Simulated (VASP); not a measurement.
# K3Pd (Pm-3m) in VASP: a series of runs

Runs on K3Pd. Level: LDA. Tasks: single point.

Everything below comes from runs of VASP 6.6.1. Logs are shortened: lines on timing, memory, paths and dates and some standing lists are left out, and cuts for length are marked.

### 1 The cell of the first run

The structure is cubic, space group Pm-3m (No. 221). Conventional cell: a = 5.305 Å, b = 5.305 Å, c = 5.305 Å, α = 90.00°, β = 90.00°, γ = 90.00°. Within 4.9 Å of K (site symmetry 4/mmm) lie 8 K at 3.75 Å and 4 Pd at 3.75 Å. Pd (site symmetry m-3m) has 12 K at 3.75 Å within 4.9 Å.

### 2 Single point, LDA

Contents of INCAR:

```
ALGO = Normal
EDIFF = 1E-6
ENCUT = 500
GGA_COMPAT = False
ISIF = 2
ISMEAR = -1
LASPH = True
LCHARG = True
LELF = True
LREAL = False
LVHAR = True
LWAVE = False
NBANDS = 26
NELM = 120
PREC = Accurate
SIGMA = 0.1
```

Contents of KPOINTS:

```
k-points
0
Gamma
  4 4 4
```

Contents of POSCAR:

```
K3Pd
1.0
    5.3053352406      0.0000000000      0.0000000000
    0.0000000000      5.3053352406      0.0000000000
    0.0000000000      0.0000000000      5.3053352406
K Pd
3 1
Direct
    0.5000000000      0.5000000000      0.0000000000
    0.5000000000      0.0000000000      0.5000000000
    0.0000000000      0.5000000000      0.5000000000
    0.0000000000      0.0000000000      0.0000000000
```

Potentials or basis: VASP PAW LDA potentials, release 64 (K_sv, Pd).

Run with:

```bash
cat potpaw_LDA.64/K_sv/POTCAR potpaw_LDA.64/Pd/POTCAR > POTCAR
mpirun -np 1 vasp_std > vasp.out
```

OUTCAR:

```text
EDIFF = 1E-6
   ENCUT = 500
   ISIF = 2
   ISMEAR = -1
   LASPH = True
   LREAL = False
   NELM = 120
   PREC = Accurate

 ion  position               nearest neighbor table
   1  0.500  0.500  0.000-   2 3.75   3 3.75   2 3.75   3 3.75   2 3.75   2 3.75   3 3.75   3 3.75

   2  0.500  0.000  0.500-   1 3.75   3 3.75   1 3.75   1 3.75   3 3.75   1 3.75   3 3.75   3 3.75

   3  0.000  0.500  0.500-   1 3.75   2 3.75   1 3.75   2 3.75   1 3.75   2 3.75   1 3.75   2 3.75

   4  0.000  0.000  0.000-

  LATTYP: Found a simple cubic cell.
 ALAT       =     5.3053352406

  Lattice vectors:

 A1 = (   5.3053352406,   0.0000000000,   0.0000000000)
 A2 = (   0.0000000000,   5.3053352406,   0.0000000000)
 A3 = (   0.0000000000,   0.0000000000,   5.3053352406)

Analysis of symmetry for initial positions (statically):
=====================================================================
 Subroutine PRICEL returns:
 Original cell was already a primitive cell.

 Routine SETGRP: Setting up the symmetry group for a
 simple cubic supercell.

 Subroutine GETGRP returns: Found 48 space group operations
 (whereof 48 operations were pure point group operations)
 out of a pool of 48 trial point group operations.

The static configuration has the point symmetry O_h .

Analysis of symmetry for dynamics (positions and initial velocities):
=====================================================================
 Subroutine PRICEL returns:
 Original cell was already a primitive cell.

 Routine SETGRP: Setting up the symmetry group for a
 simple cubic supercell.

 Subroutine GETGRP returns: Found 48 space group operations
 (whereof 48 operations were pure point group operations)
 out of a pool of 48 trial point group operations.

The dynamic configuration has the point symmetry O_h .

 Subroutine INISYM returns: Found 48 space group operations
 (whereof 48 operations are pure point group operations),
 and found     1 'primitive' translations

----------------------------------------------------------------------------------------

                                     Primitive cell

  volume of cell :     149.3271

  direct lattice vectors                    reciprocal lattice vectors
     5.305335241  0.000000000  0.000000000     0.188489502  0.000000000  0.000000000
     0.000000000  5.305335241  0.000000000     0.000000000  0.188489502  0.000000000
     0.000000000  0.000000000  5.305335241     0.000000000  0.000000000  0.188489502

  length of vectors
     5.305335241  5.305335241  5.305335241     0.188489502  0.188489502  0.188489502

  position of ions in fractional coordinates (direct lattice)
     0.500000000  0.500000000  0.000000000
[... 70 lines left out ...]
   NSW    =      0    number of steps for IOM
   IBRION =     -1    ionic relax: 0-MD 1-quasi-New 2-CG
   NFREE  =      0    steps in history (QN), initial steepest desc. (CG)
   ISIF   =      2    stress and relaxation
   ISYM   =      2    0-nonsym 1-usesym 2-fastsym
   POTIM  = 0.5000    time-step for ionic-motion
   TEBEG  =    0.0;   TEEND  =   0.0 temperature during run
   PSTRESS=    0.0 pullay stress
   NELECT =      37.0000    total number of electrons
   NUPDOWN=      -1.0000    fix difference up-down
   EMIN   =  10.00;   EMAX   =-10.00  energy-range for DOS
   EFERMI =   0.00;   METHOD = LEGACY
   ISMEAR =    -1;   SIGMA  =   0.10  broadening in eV -4-tet -1-fermi 0-gaus
   EFERMI_NEDOS =   21; number of points for ismear=-14 and -15
   IALGO  =     38    algorithm
   IMIX   =      4    mixing-type and parameters
     AMIX     =   0.40;   BMIX     =  1.00
     AMIX_MAG =   1.60;   BMIX_MAG =  1.00
  volume/ion in A,a.u.               =      37.33       251.93
  Fermi-wavevector in a.u.,A,eV,Ry     =   1.028243  1.943098 14.385227  1.057284
  Thomas-Fermi vector in A             =   2.162230
   LORBIT       =      0    0 simple, 1 ext, 2 COOP (PROOUT), +10 PAW based schemes
   GGA     = CA    functional components
   LHFCALC =     F    Hartree Fock is set to
   AEXX    =    0.0000 exact exchange contribution
   IVDW    =     0    specifies the selected vdW correction
   LEPSILON=     F    determine dielectric tensor
   LRPA    =     F    only Hartree local field effects (RPA)
 non-spin polarized calculation
  energy-cutoff  :      500.00
  volume of cell :      149.33
 maximum number of plane-waves:      3840
 NGX is ok and might be reduce to    40

 number of electron      36.9999986 magnetization

 Free energy of the ion-electron system (eV)
  ---------------------------------------------------
  ext. energy  EPLUGINS =         0.00000000
  ---------------------------------------------------
  free energy    TOTEN  =        -8.95703880 eV

  energy without entropy =       -8.89071574  energy(sigma->0) =       -8.92387727

 E-fermi :   1.2668     XC(G=0):  -8.0083

 val. band max:        1.1020513109   @ k =   0.5000   0.2500   0.2500
 cond. band min:       1.2900566361   @ k =   0.2500   0.0000   0.0000
 fundamental gap:      0.1880053253
 Fermi energy:         1.2667892163

 k-point     1 :       0.0000    0.0000    0.0000
  band No.  band energies     occupation
      1     -30.0630      2.00000
      2     -29.9876      2.00000
      3     -29.9876      2.00000
      4     -14.0032      2.00000
      5     -14.0032      2.00000
      6     -14.0032      2.00000
[... 279 lines left out ...]
     25       2.9817      0.00000
     26       6.2720      0.00000

------------------------ aborting loop because EDIFF is reached ----------------------------------------

  FORCE on cell =-STRESS in cart. coord.  units (eV):
  Direction    XX          YY          ZZ          XY          YZ          ZX
  --------------------------------------------------------------------------------------
  -------------------------------------------------------------------------------------
  Total       -1.1320804     -1.1320804     -1.1320804      0.0000000      0.0000000     -0.0000000
  in kB      -12.1464495    -12.1464495    -12.1464495      0.0000000      0.0000000     -0.0000000
  external PRESSURE =     -12.1464495 kB  Pullay stress =       0.0000000 kB

 VOLUME and BASIS-vectors are now :
 -----------------------------------------------------------------------------
  energy-cutoff  :      500.00
  volume of cell :      149.33
      direct lattice vectors                 reciprocal lattice vectors
     5.305335241  0.000000000  0.000000000     0.188489502  0.000000000  0.000000000
     0.000000000  5.305335241  0.000000000     0.000000000  0.188489502  0.000000000
     0.000000000  0.000000000  5.305335241     0.000000000  0.000000000  0.188489502

 POSITION                                       TOTAL-FORCE (eV/Angst)
 -----------------------------------------------------------------------------------
      2.65267      2.65267      0.00000         0.000000      0.000000      0.000000
      2.65267      0.00000      2.65267         0.000000      0.000000      0.000000
      0.00000      2.65267      2.65267         0.000000      0.000000      0.000000
      0.00000      0.00000      0.00000         0.000000      0.000000      0.000000
 -----------------------------------------------------------------------------------
    total drift:                               -0.000000     -0.000000     -0.000000

  FREE ENERGIE OF THE ION-ELECTRON SYSTEM (eV)
  ---------------------------------------------------
  free  energy   TOTEN  =        -8.9570387996 eV

  energy  without entropy=       -8.8907157352  energy(sigma->0) =       -8.92387727
```

OSZICAR:

```text
N       E                     dE             d eps       ncg     rms          rms(c)
DAV:   1     0.263650150098E+03    0.26365E+03   -0.15870E+04   520   0.118E+03
DAV:   2     0.103517470693E+02   -0.25330E+03   -0.24464E+03   550   0.371E+02
DAV:   3    -0.905340112069E+01   -0.19405E+02   -0.19127E+02   832   0.794E+01
DAV:   4    -0.986371829718E+01   -0.81032E+00   -0.80504E+00   750   0.152E+01
DAV:   5    -0.990157322908E+01   -0.37855E-01   -0.37840E-01   838   0.247E+00    0.526E+00
DAV:   6    -0.914166559596E+01    0.75991E+00   -0.37831E+00   562   0.693E+00    0.580E+00
DAV:   7    -0.901471826443E+01    0.12695E+00   -0.79591E-01   698   0.361E+00    0.336E+00
DAV:   8    -0.896011755971E+01    0.54601E-01   -0.27159E-01   592   0.158E+00    0.107E+00
DAV:   9    -0.895895460136E+01    0.11630E-02   -0.75943E-02   618   0.121E+00    0.325E-01
DAV:  10    -0.895693764199E+01    0.20170E-02   -0.10458E-02   686   0.415E-01    0.683E-02
DAV:  11    -0.895706512752E+01   -0.12749E-03   -0.92662E-04   838   0.110E-01    0.408E-02
DAV:  12    -0.895704167448E+01    0.23453E-04   -0.64380E-05   626   0.332E-02    0.155E-02
DAV:  13    -0.895703854246E+01    0.31320E-05   -0.24994E-05   618   0.167E-02    0.286E-03
DAV:  14    -0.895703879956E+01   -0.25711E-06   -0.34236E-06   540   0.719E-03
   1 F= -.89570388E+01 E0= -.89238773E+01  d E =-.663231E-01
```

Wall time 43 s (1 thread of Intel Xeon 8481C, shared host); peak memory 0.2 GiB.

What came out:

```
Free energy            : -8.9570 eV
Pressure               : -1.2 GPa
Band gap on the k mesh : zero (an odd number of electrons rules out a gap without spin polarisation)
```

Levels at points of the mesh, in eV from the Fermi level:
```
           k point  band 15  band 16  band 17  band 18  band 19  band 20  band 21  band 22
(0.00, 0.00, 0.00)    -1.42    -1.25    -1.25    -1.25     0.13     2.83     2.83     2.91
(0.50, 0.00, 0.00)    -1.23    -1.21    -1.21    -1.08    -0.99     1.44     2.39     2.39
(0.50, 0.50, 0.00)    -1.21    -1.21    -1.08    -0.82     0.25     0.25     0.67     2.47
(0.50, 0.50, 0.50)    -1.41    -1.10    -1.10    -0.84     1.63     1.63     1.63     1.67
```

### 3 Single point, LDA

This run uses another cell than the first one, of 40.36 Å³/atom.

Contents of INCAR:

```
SYSTEM = K3Pd
  PREC = Accurate
  ENCUT = 500
  EDIFF = 1E-6
  ISMEAR = -1
  SIGMA = 0.1
  LREAL = .FALSE.
  LASPH = .TRUE.
  NELM = 120
  ALGO = Normal
  ISIF = 2
  LWAVE = .FALSE.
  LCHARG = .FALSE.
  GGA = CA
  NBANDS = 26
  GGA_COMPAT = .FALSE.
```

Contents of KPOINTS:

```
Automatic mesh
0
G
  4 4 4
  0 0 0
```

Contents of POSCAR:

```
K3Pd
1.0
    5.4450130000      0.0000000000      0.0000000000
    0.0000000000      5.4450130000      0.0000000000
    0.0000000000      0.0000000000      5.4450130000
K Pd
3 1
Direct
    0.5000000000      0.5000000000      0.0000000000
    0.5000000000      0.0000000000      0.5000000000
    0.0000000000      0.5000000000      0.5000000000
    0.0000000000      0.0000000000      0.0000000000
```

Potentials or basis: VASP PAW LDA potentials, release 64 (K_sv, Pd).

Run with:

```bash
cat potpaw_LDA.64/K_sv/POTCAR potpaw_LDA.64/Pd/POTCAR > POTCAR
mpirun -np 1 vasp_std > vasp.out
```

Run time: 33 s. Hardware: 1 thread of Intel Xeon (Emerald Rapids), shared host; peak memory 0.21 GiB.

The run converged. Its results:

```yaml
Free_energy: -8.8473 eV
Pressure: -1.7 GPa
Band_gap_on_the_k_mesh: zero (an odd number of electrons rules out a gap without spin polarisation)
```

Levels at points of the mesh, in eV from the Fermi level:
```csv
k point,band 14,band 15,band 16,band 17,band 18,band 19,band 20,band 21,band 22,band 23
"(0.00, 0.00, 0.00)",-1.27,-1.27,-1.13,-1.13,-1.13,0.23,2.74,2.74,2.74,2.76
"(0.50, 0.00, 0.00)",-1.19,-1.11,-1.10,-1.10,-1.07,-0.91,1.51,2.37,2.37,3.47
"(0.50, 0.50, 0.00)",-1.19,-1.10,-1.10,-0.98,-0.76,0.24,0.24,0.57,2.51,3.04
"(0.50, 0.50, 0.50)",-1.28,-1.28,-1.00,-1.00,-0.73,1.49,1.56,1.56,1.56,1.64
```

### 4 Single point, LDA

This run uses another cell than the first one, of 38.34 Å³/atom.

Contents of INCAR:

```
SYSTEM = K3Pd
PREC     = Accurate       ! precision mode
ENCUT    = 500            ! plane-wave cutoff, eV
EDIFF    = 1E-6           ! SCF threshold, eV
ISMEAR   = -1             ! smearing method
SIGMA    = 0.1            ! smearing width, eV
LREAL    = .FALSE.        ! projectors in reciprocal space
LASPH    = .TRUE.         ! aspherical terms in the spheres
NELM     = 120            ! most SCF steps
ALGO     = Normal         ! electronic algorithm
ISIF     = 2              ! what is computed and relaxed
LWAVE    = .FALSE.        ! write WAVECAR
LCHARG   = .FALSE.        ! write CHGCAR
GGA      = CA             ! functional
NBANDS   = 26             ! bands
GGA_COMPAT= .FALSE.
```

Contents of KPOINTS:

```
regular mesh
0
G
  4 4 4
  0 0 0
```

Contents of POSCAR:

```
K3Pd
1.0
    5.3527068118      0.0000000000      0.0000000000
    0.0000000000      5.3527068118      0.0000000000
    0.0000000000      0.0000000000      5.3527068118
K Pd
3 1
Direct
    0.5000000000      0.5000000000      0.0000000000
    0.5000000000      0.0000000000      0.5000000000
    0.0000000000      0.5000000000      0.5000000000
    0.0000000000      0.0000000000      0.0000000000
```

Potentials or basis: VASP PAW LDA potentials, release 64 (K_sv, Pd).

Run with:

```bash
cat potpaw_LDA.64/K_sv/POTCAR potpaw_LDA.64/Pd/POTCAR > POTCAR
mpirun -np 1 vasp_std > vasp.out
```

OUTCAR:

```text
SYSTEM = K3Pd
   PREC = Accurate
   ENCUT = 500
   EDIFF = 1E-6
   ISMEAR = -1
   LREAL = .FALSE.
   LASPH = .TRUE.
   NELM = 120
   ISIF = 2
   GGA = CA

 ion  position               nearest neighbor table
   1  0.500  0.500  0.000-   2 3.78   3 3.78   2 3.78   3 3.78   2 3.78   2 3.78   3 3.78   3 3.78

   2  0.500  0.000  0.500-   1 3.78   3 3.78   1 3.78   1 3.78   3 3.78   1 3.78   3 3.78   3 3.78

   3  0.000  0.500  0.500-   1 3.78   2 3.78   1 3.78   2 3.78   1 3.78   2 3.78   1 3.78   2 3.78

   4  0.000  0.000  0.000-
[... 473 lines left out ...]
  Direction    XX          YY          ZZ          XY          YZ          ZX
  --------------------------------------------------------------------------------------
  -------------------------------------------------------------------------------------
  Total       -1.3380640     -1.3380640     -1.3380640     -0.0000000      0.0000000     -0.0000000
  in kB      -13.9787099    -13.9787099    -13.9787099     -0.0000000      0.0000000     -0.0000000
  external PRESSURE =     -13.9787099 kB  Pullay stress =       0.0000000 kB

 VOLUME and BASIS-vectors are now :
 -----------------------------------------------------------------------------
  energy-cutoff  :      500.00
  volume of cell :      153.36
      direct lattice vectors                 reciprocal lattice vectors
     5.352706812  0.000000000  0.000000000     0.186821366  0.000000000  0.000000000
     0.000000000  5.352706812  0.000000000     0.000000000  0.186821366  0.000000000
     0.000000000  0.000000000  5.352706812     0.000000000  0.000000000  0.186821366

 POSITION                                       TOTAL-FORCE (eV/Angst)
 -----------------------------------------------------------------------------------
      2.67635      2.67635      0.00000         0.000000      0.000000      0.000000
      2.67635      0.00000      2.67635         0.000000      0.000000      0.000000
      0.00000      2.67635      2.67635         0.000000      0.000000      0.000000
      0.00000      0.00000      0.00000         0.000000      0.000000      0.000000
 -----------------------------------------------------------------------------------
    total drift:                               -0.000000     -0.000000     -0.000000

  FREE ENERGIE OF THE ION-ELECTRON SYSTEM (eV)
  ---------------------------------------------------
  free  energy   TOTEN  =        -8.9245575100 eV

  energy  without entropy=       -8.8591865486  energy(sigma->0) =       -8.89187203
```

It took 28 s on 1 thread of Intel Xeon (Emerald Rapids), shared host; peak memory 0.21 GiB.

What came out:

* Free energy: -8.9246 eV
* Pressure: -1.4 GPa
* Band gap on the k mesh: zero (an odd number of electrons rules out a gap without spin polarisation)

Levels at points of the mesh, in eV from the Fermi level:
```
           k point  band 15  band 16  band 17  band 18  band 19  band 20  band 21  band 22
(0.00, 0.00, 0.00)    -1.37    -1.21    -1.21    -1.21     0.17     2.81     2.81     2.85
(0.50, 0.00, 0.00)    -1.18    -1.17    -1.17    -1.08    -0.96     1.46     2.38     2.38
(0.50, 0.50, 0.00)    -1.17    -1.17    -1.04    -0.80     0.24     0.24     0.63     2.49
(0.50, 0.50, 0.50)    -1.36    -1.06    -1.06    -0.80     1.60     1.60     1.60     1.61
```

(Continued in part 2 of 2.)

The gap in the log of VASP goes by the Fermi energy; the results here count the filled bands.